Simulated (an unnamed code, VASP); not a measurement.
## TePt in VASP and in the unnamed code

INCAR

```
SYSTEM = TePt
PREC = Accurate ; ENCUT = 520
EDIFF = 1E-7 ; ISMEAR = -1
SIGMA = 0.05 ; LREAL = .False.
LASPH = .True. ; NELM = 60
ALGO = Normal ; ISIF = 2
LWAVE = .False. ; LCHARG = .True.
GGA = PS ; LELF = .True.
LVHAR = .True. ; NBANDS = 24
```

KPOINTS

```
Automatic mesh
0
Gamma
  7 7 5
  0 0 0
```

File POSCAR:

```
TePt
1.0
    4.2911116535      0.0000000000      0.0000000000
   -2.1455558267      3.7162117023      0.0000000000
    0.0000000000      0.0000000000      5.6992672649
Pt Te
2 2
Direct
    0.0000000000      0.0000000000      0.0000000000
    0.0000000000      0.0000000000      0.5000000000
    0.3333333333      0.6666666667      0.2500000000
    0.6666666667      0.3333333333      0.7500000000
```

The input input.yaml:

```yaml
crystal:
  lattice:
    - [4.2911116535, 0.0, 0.0]
    - [-2.1455558267, 3.7162117023, 0.0]
    - [0.0, 0.0, 5.6992672649]
  atoms:
    - { symbol: Pt, position: [0.0, 0.0, 0.0] }
    - { symbol: Pt, position: [0.0, 0.0, 0.5] }
    - { symbol: Te, position: [0.3333333333, 0.6666666667, 0.25] }
    - { symbol: Te, position: [0.6666666667, 0.3333333333, 0.75] }
kpoints:
  mp_grid: { grid: [7, 7, 5] }
scf:
  occupations: { method: fermi_dirac, width: 0.05 }
hamiltonian:
  xc: pbesol
  pseudopotentials: { kind: all_electron, lapw: { basis_error: 0.001 } }
output:
  forces: true
  stress: true
  eigenvalues: true
```

Change from the starting cell: volume scaled by 1.02.

Alike in both runs: task single point; functional PBEsol; k mesh 7 × 7 × 5; occupations fermi-dirac, width 0.05 eV; no spin polarisation.

|  | VASP | unnamed code |
| --- | --- | --- |
| version | VASP 6.6.1 | unnamed code |
| potentials or method | VASP PAW PBE potentials, release 64 (Pt, Te), cutoff 520 eV | all-electron LAPW, scalar-relativistic |

```tsv
	VASP	unnamed code	unnamed code less VASP
gap on the k mesh at the Fermi level (eV)	none	none	-
pressure (GPa)	-7.2	-7.0	+0.14
traceless stress, the component that is largest in VASP (GPa)	-1.17	-1.17	-0.001
```

VASP's potentials were made for PBE, not for PBEsol. A gap of «none» marks a metal or a gap that the smearing closes. The unnamed code ran all-electron here, and VASP with PAW potentials.

Spin-orbit coupling is off throughout.

Cost of the runs:

- unnamed code: 24 s of wall time on 2 threads of an Arm Neoverse V1, started by `dft run input.yaml --threads 2 --pin off --max-ram 8192MiB --backend cpu --events-out ev --progress --plain --runs-dir out`.

Each run was timed once on a shared host, so it is rough. A time includes anything else that the run computed. The unnamed code was a development build. These times show the scale of the cost.
